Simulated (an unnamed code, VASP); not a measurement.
**ZnSe: VASP beside the unnamed code**

```
Zn Se
1.0
     0.00000    2.49400    2.49400
     2.49400    0.00000    2.49400
     2.49400    2.49400    0.00000
Zn Se
1 1
Direct
  0.00000 0.00000 0.00000
  0.50000 0.50000 0.50000
```

Alike in both runs: task relaxation of cell and atoms; functional PBE; k mesh 14 × 14 × 14; occupations fermi-dirac, width 0.08 eV; no spin polarisation.

```csv
,VASP,unnamed code
version,VASP 6.6.1,unnamed code
potentials or method,"VASP PAW PBE potentials, release 64 (Zn, Se)","PAW with the unnamed code's default frozen-core files, scalar-relativistic"
plane-wave cutoff (eV),600,420
valence electrons in the cell,18,28
```

VASP gave:

| Property | Result |
| --- | --- |
| relaxed volume (Å³/atom) | 19.39 |
| relaxed cell length with the largest relative difference (Å) | 3.799 |

Estimate the unnamed code's values.

relaxed volume (Å³/atom): 19.33; relaxed cell length with the largest relative difference (Å): 3.795.

VASP's potentials hold 18 valence electrons a cell and the unnamed code's 28, so a difference there can come from the potentials and not from the codes.

Noted on VASP's run: the volume moved by over 15 %.

Time and hardware:

|  | VASP | unnamed code |
| --- | --- | --- |
| wall time | not given | 13 s |
| run on | 1 core | 1 thread |
| processor | AMD EPYC 9R45 (Zen 5) | Intel Xeon Platinum 8488C (Sapphire Rapids) |
| launch command | `mpirun -np 1 vasp_std > vasp.out` | `dft run input.yaml --threads 1 --pin off --max-ram 3584MiB --backend cpu --events-out ev --progress --plain --runs-dir out` |

Each run was timed once on a shared host, so it is rough. The unnamed code's time covers its whole relaxation, of 6 steps. The unnamed code was a development build. These times show the scale of the cost.
